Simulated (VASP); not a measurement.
# Nd2ScCl2 (Cmmm) in VASP: further runs, part 2 of 2

VASP 6.6.1. The steps go on from the part before.

### Step 4. Relaxation of cell and atoms, PBE

This run uses another cell than the first one, of 27.42 Å³/atom.

Contents of INCAR:

```
ALGO = Normal
EDIFF = 1E-7
EDIFFG = -0.04
ENCUT = 500
GGA = PE
GGA_COMPAT = F
IBRION = 2
ISIF = 3
ISMEAR = 0
LASPH = T
LCHARG = F
LMAXMIX = 6
LREAL = F
LWAVE = F
NELM = 200
NELMIN = 4
NSW = 90
PREC = Accurate
SIGMA = 0.1
```

Contents of KPOINTS:

```
k-points
0
Gamma
  4 4 4
```

Contents of POSCAR:

```
Nd2ScCl2
1.0
    2.1329139100     -7.8497655500      0.0000000000
    2.1329139100      7.8497655500      0.0000000000
    0.0000000000      0.0000000000      4.0942231100
Nd Sc Cl
2 1 2
Direct
    0.3624464100      0.6375535900      0.5000000000
    0.6375535900      0.3624464100      0.5000000000
    0.0000000000      0.0000000000      0.0000000000
    0.2000632400      0.7999367600      0.0000000000
    0.7999367600      0.2000632400      0.0000000000
```

Potentials or basis: VASP PAW PBE potentials, release 64 (Nd_3, Sc_sv, Cl), 4f in core.

Launch:

```console
$ cat potpaw_PBE.64/Nd_3/POTCAR potpaw_PBE.64/Sc_sv/POTCAR potpaw_PBE.64/Cl/POTCAR > POTCAR
$ mpirun -np 1 vasp_std > vasp.out
```

OUTCAR:

```text
EDIFF = 1E-7
   EDIFFG = -0.04
   ENCUT = 500
   GGA = PE
   IBRION = 2
   ISIF = 3
   ISMEAR = 0
   LASPH = T
   LREAL = F
   NELM = 200
   NELMIN = 4
   NSW = 90
   PREC = Accurate

 ion  position               nearest neighbor table
   1  0.362  0.638  0.500-   5 3.11   5 3.11   5 3.11   5 3.11
   2  0.638  0.362  0.500-   4 3.11   4 3.11   4 3.11   4 3.11
   3  0.000  0.000  0.000-
   4  0.200  0.800  0.000-   5 2.65   5 2.65   2 3.11   2 3.11   2 3.11   2 3.11
   5  0.800  0.200  0.000-   4 2.65   4 2.65   1 3.11   1 3.11   1 3.11   1 3.11

  LATTYP: Found a base centered orthorhombic cell.
 ALAT       =     4.2658278200
 B/A-ratio  =     3.6803011660
 C/A-ratio  =     0.9597722371

  Lattice vectors:

 A1 = (   2.1329139100,  -7.8497655500,   0.0000000000)
 A2 = (   2.1329139100,   7.8497655500,   0.0000000000)
 A3 = (   0.0000000000,   0.0000000000,   4.0942231100)

[... 168 lines left out ...]

 number of electron      47.0000001 magnetization

 Free energy of the ion-electron system (eV)
  ---------------------------------------------------
  ext. energy  EPLUGINS =         0.00000000
  ---------------------------------------------------
  free energy    TOTEN  =       -22.81031024 eV

  energy without entropy =      -22.77313227  energy(sigma->0) =      -22.79172126

 E-fermi :   4.6505     XC(G=0):  -9.6242

 val. band max:        4.6487328418   @ k =   0.2500   0.2500   0.2500
 cond. band min:       4.6535306634   @ k =   0.2500   0.0000   0.2500
 fundamental gap:      0.0047978216
 Fermi energy:         4.6505193829
[... 1618 lines left out ...]
--------------------------------------- Ionic step        9  -------------------------------------------

 number of electron      47.0000002 magnetization

 Free energy of the ion-electron system (eV)
  ---------------------------------------------------
  ext. energy  EPLUGINS =         0.00000000
  ---------------------------------------------------
  free energy    TOTEN  =       -24.22846134 eV

  energy without entropy =      -24.20105299  energy(sigma->0) =      -24.21475717

 E-fermi :   5.6028     XC(G=0): -10.1024

 val. band max:        5.5956018649   @ k =   0.5000   0.0000   0.2500
 cond. band min:       5.6547013235   @ k =   0.2500   0.2500   0.2500
 fundamental gap:      0.0590994586
 Fermi energy:         5.6028314888
[... 681 lines left out ...]
  FREE ENERGIE OF THE ION-ELECTRON SYSTEM (eV)
  ---------------------------------------------------
  free  energy   TOTEN  =       -24.2284613402 eV

  energy  without entropy=      -24.2010529936  energy(sigma->0) =      -24.21475717

 reached required accuracy - stopping structural energy minimisation
```

Run time: 7.2 min. Hardware: 1 thread of Intel Xeon 6975P-C (Granite Rapids), shared host; peak memory 0.38 GiB.

What came out:

| Property | Result |
| --- | --- |
| Free energy | -24.2285 eV |
| Relaxed volume | 24.49 Å³/atom |
| Relaxed cell | a = 7.820 Å, b = 7.820 Å, c = 3.612 Å, α = 90.00°, β = 90.00°, γ = 146.33° |
| Space group after relaxing (to 0.1 Å) | Cmmm (No. 65) |
| Energy gained by relaxing | 283.6 meV/atom |
| Ionic steps | 9 |
| Pressure after relaxing | 0.0 GPa |
| Largest force after relaxing | 0.038 eV/Å |
| Band gap on the k mesh | zero (an odd number of electrons rules out a gap without spin polarisation) |

Forces on the atoms (eV/Å):
```
Nd   0.000 -0.021  0.000
Nd   0.000  0.021  0.000
Sc   0.000  0.000  0.000
Cl   0.000  0.038  0.000
Cl   0.000 -0.038  0.000
```

Stress tensor (GPa, compression positive):
```
-0.17  0.00  0.00
 0.00  0.25  0.00
 0.00  0.00  0.06
```

Step by step:
| step | energy change (eV) | largest force (eV/Å) | pressure (GPa) | volume (Å³) |
| --- | --- | --- | --- | --- |
| 1 | 0.0000 | 2.7975 | -1.93 | 137.10 |
| 2 | -0.8978 | 1.5768 | -1.81 | 130.42 |
| 3 | -1.2971 | 0.0894 | 2.83 | 117.24 |
| 4 | -1.3615 | 0.3456 | 1.05 | 120.61 |
| 5 | -1.4072 | 0.1711 | -0.60 | 123.82 |
| 6 | -1.4079 | 0.1465 | -0.79 | 124.25 |
| 7 | -1.4170 | 0.0328 | 0.11 | 122.26 |
| 8 | -1.4171 | 0.0440 | 0.03 | 122.44 |
| 9 | -1.4182 | 0.0382 | 0.05 | 122.45 |

Final structure:
```
CELL_PARAMETERS angstrom
2.26473 -7.48440 0.00000
2.26473 7.48440 0.00000
0.00000 0.00000 3.61200
ATOMIC_POSITIONS crystal
Nd 0.36384 0.63616 0.50000
Nd 0.63616 0.36384 0.50000
Sc 0.00000 0.00000 0.00000
Cl 0.17580 0.82420 0.00000
Cl 0.82420 0.17580 0.00000
```

Caveat: the k points lie up to 0.43 Å⁻¹ apart in the final cell, too coarse for converged energies and pressures of a metal; spin-orbit coupling is left out, which moves the levels of the heavy elements; the 4f electrons are frozen in the core, so they carry no moment and show no levels; an odd number of electrons without spin polarisation forces a metal; a magnetic or distorted state may lie lower; the run has no spin polarisation. With open d or f shells a metallic result of PBE can be an artefact of self-interaction; +U or a hybrid may open a gap.

### Step 5. Single point, PBE, collinear spin

Contents of INCAR:

```
SYSTEM = Nd2ScCl2
PREC     = Accurate       ! precision mode
ENCUT    = 500            ! plane-wave cutoff, eV
EDIFF    = 1E-6           ! SCF threshold, eV
ISMEAR   = 0              ! smearing method
SIGMA    = 0.1            ! smearing width, eV
LREAL    = .False.        ! projectors in reciprocal space
LASPH    = .True.         ! aspherical terms in the spheres
NELM     = 200            ! most SCF steps
ALGO     = Normal         ! electronic algorithm
ISIF     = 2              ! what is computed and relaxed
LWAVE    = .False.        ! write WAVECAR
LCHARG   = .True.         ! write CHGCAR
ISPIN    = 2              ! spin polarisation
MAGMOM   = 0 0 1 0 0      ! initial moments
LORBIT   = 11             ! projections on sites
LMAXMIX  = 6              ! l up to which the mixer works
GGA      = PE             ! functional
LELF     = .True.         ! ELF
LVHAR    = .True.       
NBANDS   = 36             ! bands
GGA_COMPAT= .False.
```

Contents of KPOINTS:

```
Automatic mesh
0
Gamma
  4 4 4
  0 0 0
```

Contents of POSCAR:

```
Nd2ScCl2
1.0
    1.9571017551     -8.4385651265      0.0000000000
    1.9571017551      8.4385651265      0.0000000000
    0.0000000000      0.0000000000      3.9873850593
Nd Sc Cl
2 1 2
Direct
    0.3798303060      0.6201696940      0.5000000000
    0.6201696940      0.3798303060      0.5000000000
    0.0000000000      0.0000000000      0.0000000000
    0.1602520583      0.8397479417      0.0000000000
    0.8397479417      0.1602520583      0.0000000000
```

Launch:

```console
$ cat potpaw_PBE.64/Nd_3/POTCAR potpaw_PBE.64/Sc_sv/POTCAR potpaw_PBE.64/Cl/POTCAR > POTCAR
$ mpirun -np 1 vasp_std > vasp.out
```

Run time: 3.8 min. Hardware: 1 thread of Intel Xeon 6975P-C (Granite Rapids), shared host; peak memory 0.52 GiB.

The run converged. Its results:

| Property | Result |
| --- | --- |
| Free energy | -24.5522 eV |
| Pressure | 0.2 GPa |
| Largest force | 0.035 eV/Å |
| Net moment | 0.00 μB per cell |
| Valence electrons inside the program's atomic spheres | Nd 8.89; Sc 9.35; Cl 5.13 |

Forces on the atoms (eV/Å):
```
Nd   0.000  0.035  0.000
Nd   0.000 -0.035  0.000
Sc   0.000  0.000  0.000
Cl   0.000 -0.003  0.000
Cl   0.000  0.003  0.000
```

Levels at points of the mesh, in eV from the Fermi level:
Spin up:
```tsv
k point	band 21	band 22	band 23	band 24	band 25	band 26
(0.00, 0.00, 0.00)	-2.76	-1.81	-1.29	0.89	0.95	0.99
(0.50, 0.00, 0.00)	-1.35	-0.46	0.14	0.57	0.66	1.27
(0.50, 0.50, 0.00)	-2.38	-1.80	-1.32	0.06	0.78	1.06
(0.00, 0.00, 0.50)	-1.36	-0.69	-0.04	0.31	0.77	1.05
(0.50, 0.00, 0.50)	-0.70	-0.61	-0.55	-0.43	-0.33	2.10
(0.50, 0.50, 0.50)	-1.42	-0.46	-0.39	0.65	0.94	1.37
```
Spin down:
```csv
k point,band 20,band 21,band 22,band 23,band 24,band 25,band 26,band 27
"(0.00, 0.00, 0.00)",-5.86,-2.76,-1.81,-1.29,0.89,0.95,0.99,1.20
"(0.50, 0.00, 0.00)",-6.31,-1.35,-0.46,0.14,0.57,0.66,1.27,1.28
"(0.50, 0.50, 0.00)",-5.88,-2.38,-1.80,-1.32,0.06,0.78,1.06,1.16
"(0.00, 0.00, 0.50)",-5.87,-1.36,-0.69,-0.04,0.31,0.77,1.05,1.29
"(0.50, 0.00, 0.50)",-6.09,-0.70,-0.61,-0.55,-0.43,-0.33,2.10,2.19
"(0.50, 0.50, 0.50)",-6.29,-1.42,-0.46,-0.39,0.65,0.94,1.37,1.41
```

Caveat: the k points lie up to 0.41 Å⁻¹ apart; the magnetic or orbital state may not be the lowest; the moments typed at the start vanished in this run; spin-orbit coupling is left out, which moves the levels of the heavy elements; the 4f electrons are frozen in the core, so they carry no moment and show no levels.

### Step 6. Summary

```csv
task,spin,cell,gap on the mesh (eV),pressure (GPa),largest force (eV/Å)
single point,off,"a = 8.663, b = 8.663, c = 3.987 Å, angles 90.0, 90.0, 153.9°, 5 atoms, atomic positions A",none,0.2,0.04
single point,off,"a = 8.134, b = 8.134, c = 4.094 Å, angles 90.0, 90.0, 149.6°, 5 atoms, atomic positions B",none,-1.9,2.80
relaxation of cell and atoms,off,"relaxed from a = 8.134, b = 8.134, c = 4.094 Å, angles 90.0, 90.0, 149.6°, 5 atoms, atomic positions B",none,0.0,0.04
single point,collinear,"a = 8.663, b = 8.663, c = 3.987 Å, angles 90.0, 90.0, 153.9°, 5 atoms, atomic positions A",none,0.2,0.04
```

Alike in all rows: level PBE; potentials or basis VASP PAW PBE potentials, release 64 (Nd_3, Sc_sv, Cl), 4f in core; k mesh 4 × 4 × 4; cutoff (eV) 500; smearing gaussian 0.1 eV.

Caveats: all runs use coarse meshes; spin-orbit coupling is left out, which moves the levels of the heavy elements; the 4f electrons are frozen in the core, so they carry no moment and show no levels; an odd number of electrons without spin polarisation forces a metal (at least some runs); a magnetic or distorted state may lie lower (at least some runs); the magnetic or orbital state may not be the lowest (at least some runs); the moments typed at the start vanished in this run (at least some runs).

Absolute energies hang on the potentials; compare differences alone.

The gap in the log of VASP goes by the Fermi energy; the results here count the filled bands.